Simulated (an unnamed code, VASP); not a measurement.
# Mg5CdO6: VASP beside the unnamed code

```
Mg Cd O
1.0
     3.09663    0.00000    0.00000
     0.00000    3.09663    0.00000
     0.00000    0.00000   13.12088
Mg Cd O
5 1 6
Direct
  0.00000 0.00000 0.00000
  0.50000 0.50000 0.15876
  0.00000 0.00000 0.32003
  0.00000 0.00000 0.67997
  0.50000 0.50000 0.84123
  0.50000 0.50000 0.50000
  0.00000 0.00000 0.15937
  0.50000 0.50000 0.31718
  0.00000 0.00000 0.50000
  0.50000 0.50000 0.68282
  0.00000 0.00000 0.84063
  0.50000 0.50000 0.00000
```

Alike in both runs: task single point; functional PBE; k mesh 4 × 4 × 1; occupations gaussian, width 0.1 eV; no spin polarisation.

|  | VASP | unnamed code |
| --- | --- | --- |
| version | VASP 6.6.1 | unnamed code |
| potentials or method | VASP PAW PBE potentials, release 64 (Mg, Cd, O) | scalar-relativistic, plane waves, PAW |
| plane-wave cutoff (eV) | 520 | 420 |
| valence electrons in the cell | 58 | 106 |

|  | VASP | unnamed code | unnamed code less VASP |
| --- | --- | --- | --- |
| gap on the k mesh at the Fermi level (eV) | 1.38 | 1.39 | +0.015 |
| least direct gap on the mesh (eV) | 2.75 | 2.78 | +0.029 |
| pressure (GPa) | -0.1 | 0.0 | +0.07 |
| traceless stress, the component that is largest in VASP (GPa) | -0.37 | -0.13 | +0.239 |
| rms of the force components (eV/Å) | 0.007 | 0.003 | -0.0047 |

Atom by atom the forces differ by 0.009 eV/Å (rms over components). With one functional, cell and mesh, what is left measures potentials, basis and numerics. VASP's potentials hold 58 valence electrons a cell and the unnamed code's 106, so a difference there can come from the potentials and not from the codes.

The k mesh is coarse, so the values compare programs but aren't converged.

Time and hardware:

|  | VASP | unnamed code |
| --- | --- | --- |
| wall time | not given | 1.3 s |
| run on | 1 core | 4 threads |
| processor | AMD EPYC 9R45 (Zen 5) | Intel Xeon Platinum 8259CL (Skylake/Cascade Lake) |
| launch command | `mpirun -np 1 vasp_std > vasp.out` | `dft run input.yaml --threads 4 --pin off --max-ram 8192MiB --backend cpu --events-out ev --progress --plain --runs-dir out` |

Each time is that of a single run on a shared host, so it is rough. A run may also have computed things that aren't shown. The unnamed code was a development build. These times show the scale of the cost.
